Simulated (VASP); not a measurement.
# Te2Mo in VASP: single point with PBEsol+D3(BJ)

Aim: the single point of Te2Mo with PBEsol+D3(BJ).

Everything below comes from runs of VASP 6.6.1. Logs are shortened: lines on timing, memory, paths and dates and some standing lists are left out, and cuts for length are marked.

## Step 1: The cell of the first run

The cell holds a slab with vacuum, 3 atoms: a = 3.394 Å, b = 3.394 Å, c = 25.300 Å, α = 90.00°, β = 90.00°, γ = 120.00°.

## Step 2: Single point, PBEsol+D3(BJ)

INCAR reads:

```
PREC = Accurate
ENCUT = 400
EDIFF = 1E-6
ISMEAR = 0
SIGMA = 0.04
LREAL = F
LASPH = T
NELM = 120
ALGO = Normal
ISIF = 2
LWAVE = F
LCHARG = F
LDIPOL = T
IDIPOL = 3
DIPOL = 0.5 0.5 0.373
GGA = PS
IVDW = 12
NBANDS = 20
GGA_COMPAT = F
NELMDL = -8
```

KPOINTS reads:

```
regular mesh
0
Gamma
  12 12 1
```

POSCAR reads:

```
Te2Mo
1.0
    3.3942094711      0.0000000000      0.0000000000
   -1.6971047356      2.9394716278      0.0000000000
    0.0000000000      0.0000000000     25.3000000000
Te Mo
2 1
Direct
    0.6666666667      0.3333333333      0.3007357995
    0.6666666667      0.3333333333      0.4456869688
    0.3333333333      0.6666666667      0.3731821459
```

Potentials or basis: VASP PAW PBE potentials, release 64 (Te, Mo_sv).

Started as:

```console
cat potpaw_PBE.64/Te/POTCAR potpaw_PBE.64/Mo_sv/POTCAR > POTCAR
mpirun -np 1 vasp_std > vasp.out
```

OUTCAR:

```text
PREC = Accurate
   ENCUT = 400
   EDIFF = 1E-6
   ISMEAR = 0
   LREAL = F
   LASPH = T
   NELM = 120
   ISIF = 2
   GGA = PS
   IVDW = 12
   NELMDL = -8
 IVDW          = 12

 ion  position               nearest neighbor table
   1  0.667  0.333  0.301-   3 2.68   3 2.68   3 2.68   2 3.67
   2  0.667  0.333  0.446-   3 2.68   3 2.68   3 2.68   1 3.67
   3  0.333  0.667  0.373-   1 2.68   1 2.68   1 2.68   2 2.68   2 2.68   2 2.68

  LATTYP: Found a hexagonal cell.
 ALAT       =     3.3942094711
 C/A-ratio  =     7.4538711342

  Lattice vectors:

 A1 = (   3.3942094711,   0.0000000000,   0.0000000000)
 A2 = (  -1.6971047356,   2.9394716278,   0.0000000000)
 A3 = (   0.0000000000,   0.0000000000,  25.3000000000)

Analysis of symmetry for initial positions (statically):
=====================================================================
 Subroutine PRICEL returns:
 Original cell was already a primitive cell.

 Routine SETGRP: Setting up the symmetry group for a
 hexagonal supercell.

 Subroutine GETGRP returns: Found  6 space group operations
 (whereof  6 operations were pure point group operations)
 out of a pool of 24 trial point group operations.

The static configuration has the point symmetry C_3v.

Analysis of symmetry for dynamics (positions and initial velocities):
=====================================================================
 Subroutine PRICEL returns:
 Original cell was already a primitive cell.

 Routine SETGRP: Setting up the symmetry group for a
 hexagonal supercell.

 Subroutine GETGRP returns: Found  6 space group operations
 (whereof  6 operations were pure point group operations)
 out of a pool of 24 trial point group operations.

The dynamic configuration has the point symmetry C_3v.

 Subroutine INISYM returns: Found  6 space group operations
 (whereof  6 operations are pure point group operations),
 and found     1 'primitive' translations

----------------------------------------------------------------------------------------

                                     Primitive cell

  volume of cell :     252.4227

  direct lattice vectors                    reciprocal lattice vectors
     3.394209471  0.000000000  0.000000000     0.294619412  0.170098597  0.000000000
    -1.697104736  2.939471628  0.000000000     0.000000000  0.340197194  0.000000000
     0.000000000  0.000000000 25.300000000     0.000000000  0.000000000  0.039525692
[... 84 lines left out ...]
   IBRION =     -1    ionic relax: 0-MD 1-quasi-New 2-CG
   NFREE  =      0    steps in history (QN), initial steepest desc. (CG)
   ISIF   =      2    stress and relaxation
   ISYM   =      2    0-nonsym 1-usesym 2-fastsym
   POTIM  = 0.5000    time-step for ionic-motion
   TEBEG  =    0.0;   TEEND  =   0.0 temperature during run
   PSTRESS=    0.0 pullay stress
   NELECT =      26.0000    total number of electrons
   NUPDOWN=      -1.0000    fix difference up-down
   EMIN   =  10.00;   EMAX   =-10.00  energy-range for DOS
   EFERMI =   0.00;   METHOD = LEGACY
   ISMEAR =     0;   SIGMA  =   0.04  broadening in eV -4-tet -1-fermi 0-gaus
   EFERMI_NEDOS =   21; number of points for ismear=-14 and -15
   IALGO  =     38    algorithm
   IMIX   =      4    mixing-type and parameters
     AMIX     =   0.40;   BMIX     =  1.00
     AMIX_MAG =   1.60;   BMIX_MAG =  1.00
  volume/ion in A,a.u.               =      84.14       567.81
  Fermi-wavevector in a.u.,A,eV,Ry     =   0.767402  1.450180  8.012558  0.588906
  Thomas-Fermi vector in A             =   1.867951
   LORBIT       =      0    0 simple, 1 ext, 2 COOP (PROOUT), +10 PAW based schemes
   GGA     = PS    functional components
   LHFCALC =     F    Hartree Fock is set to
   AEXX    =    0.0000 exact exchange contribution
   IVDW    =    12    specifies the selected vdW correction
   LEPSILON=     F    determine dielectric tensor
   LRPA    =     F    only Hartree local field effects (RPA)
 non-spin polarized calculation
 Gauss-broadening in eV      SIGMA  =   0.04
  energy-cutoff  :      400.00
  volume of cell :      252.42
 maximum number of plane-waves:      4691
 NGX is ok and might be reduce to    24
   NGX = 11   NGY = 11   NGZ = 83

 dipolmoment           0.000000      0.000000      0.000018 electrons x Angstroem

 number of electron      25.9999997 magnetization

 dipolmoment           0.000000      0.000000     -0.000111 electrons x Angstroem

 Free energy of the ion-electron system (eV)
  ---------------------------------------------------
  ext. energy  EPLUGINS =         0.00000000
  ---------------------------------------------------
  free energy    TOTEN  =       -19.55096286 eV

  energy without entropy =      -19.55096286  energy(sigma->0) =      -19.55096286

 E-fermi :  -0.7569     XC(G=0):  -3.4691

 val. band max:       -1.0115322756   @ k =   0.5000   0.0000   0.0000
 cond. band min:       0.1446835545   @ k =   0.2500   0.1667   0.0000
 fundamental gap:      1.1562158300
 Fermi energy:        -0.7569129064

 k-point     1 :       0.0000    0.0000    0.0000
  band No.  band energies     occupation
      1     -61.5203      2.00000
      2     -35.8024      2.00000
      3     -35.5541      2.00000
      4     -35.5541      2.00000
      5     -14.1867      2.00000
      6     -13.2591      2.00000
[... 426 lines left out ...]
     19       4.2886      0.00000
     20       6.2267      0.00000

------------------------ aborting loop because EDIFF is reached ----------------------------------------

 vacuum level on the upper side and lower side of the slab       (xc-potential included)        -0.009        -0.007

 Edisp (eV)   -1.11021

 E8    (eV) :    -0.7856

  FORCE on cell =-STRESS in cart. coord.  units (eV):
  Direction    XX          YY          ZZ          XY          YZ          ZX
  --------------------------------------------------------------------------------------
  -------------------------------------------------------------------------------------
  Total       1.14651     1.14651     0.13618    -0.00000     0.00000     0.00000
  in kB       7.27714     7.27714     0.86436    -0.00000     0.00000     0.00000
  external pressure =        5.14 kB  Pullay stress =        0.00 kB

 VOLUME and BASIS-vectors are now :
 -----------------------------------------------------------------------------
  energy-cutoff  :      400.00
  volume of cell :      252.42
      direct lattice vectors                 reciprocal lattice vectors
     3.394209471  0.000000000  0.000000000     0.294619412  0.170098597  0.000000000
    -1.697104736  2.939471628  0.000000000     0.000000000  0.340197194  0.000000000
     0.000000000  0.000000000 25.300000000     0.000000000  0.000000000  0.039525692

 POSITION                                       TOTAL-FORCE (eV/Angst)
 -----------------------------------------------------------------------------------
      1.69710      0.97982      7.60862        -0.000000      0.000000     -0.074924
      1.69710      0.97982     11.27588        -0.000000     -0.000000      0.057692
     -0.00000      1.95965      9.44151         0.000000     -0.000000      0.017233
 -----------------------------------------------------------------------------------
    total drift:                                0.000000     -0.000000     -0.000031

  FREE ENERGIE OF THE ION-ELECTRON SYSTEM (eV)
  ---------------------------------------------------
  free  energy   TOTEN  =       -20.6611720630 eV

  energy  without entropy=      -20.6611720630  energy(sigma->0) =      -20.66117206

 vacuum level on the upper side and lower side of the slab         3.768         3.770
```

OSZICAR:

```text
N       E                     dE             d eps       ncg     rms          rms(c)
DAV:   1     0.110890537810E+03    0.11089E+03   -0.11574E+04  1064   0.801E+02
DAV:   2    -0.119184135292E+02   -0.12281E+03   -0.12072E+03  1052   0.180E+02
DAV:   3    -0.201645877164E+02   -0.82462E+01   -0.81748E+01  1068   0.406E+01
[... 19 lines left out ...]
DAV:  23    -0.195509503231E+02   -0.19313E-04   -0.41935E-07   772   0.255E-03    0.292E-03
DAV:  24    -0.195509574750E+02   -0.71519E-05   -0.23701E-07   684   0.265E-03    0.130E-03
DAV:  25    -0.195509602093E+02   -0.27343E-05   -0.41585E-08   568   0.866E-04    0.123E-03
DAV:  26    -0.195509624826E+02   -0.22733E-05   -0.40052E-08   620   0.542E-04    0.851E-04
DAV:  27    -0.195509628644E+02   -0.38178E-06   -0.76538E-09   528   0.377E-04
   1 F= -.20661172E+02 E0= -.20661172E+02  d E =-.118822E-20
```

stdout:

```text
POSCAR found type information on POSCAR TeMo
 POSCAR found :  2 types and       3 ions
 scaLAPACK will be used
 -----------------------------------------------------------------------------
|                                                                             |
|                                                                             |
|     You enforced a specific xc type in the INCAR file but a different       |
|     I HOPE YOU KNOW WHAT YOU ARE DOING!                                     |
|                                                                             |
 -----------------------------------------------------------------------------

 LDA part: xc-table for (Slater+PW92), standard interpolation
 POSCAR, INCAR and KPOINTS ok, starting setup
 FFT: planning ... GRIDC
 FFT: planning ... GRID_SOFT
 FFT: planning ... GRID
 WAVECAR not read
 entering main loop
```

Wall time 94 s (1 thread of AMD EPYC 7R13 (Zen 3), shared host); peak memory 0.3 GiB.

What came out:

* Free energy: -20.6612 eV
* Largest force: 0.075 eV/Å
* Band gap on the k mesh: 1.16 eV (least direct gap 1.46 eV)
* Dispersion energy per atom: -0.370 eV

Forces in eV/Å, atoms in the order of the input:
```
Te   0.000  0.000 -0.075
Te   0.000  0.000  0.058
Mo   0.000  0.000  0.017
```

Levels at points of the mesh, in eV from the valence-band top:
```csv
k point,band 10,band 11,band 12,band 13,band 14,band 15,band 16,band 17
"(0.00, 0.00, 0.00)",-1.55,-0.93,-0.73,-0.73,3.57,3.57,3.87,3.87
"(0.50, 0.00, 0.00)",-2.31,-1.97,-0.92,0.00,1.74,1.87,3.36,3.91
```

Caveat: the PAW data sets were made with another functional, which shifts forces and pressure a little; spin-orbit coupling is left out, which moves the levels of the heavy elements.
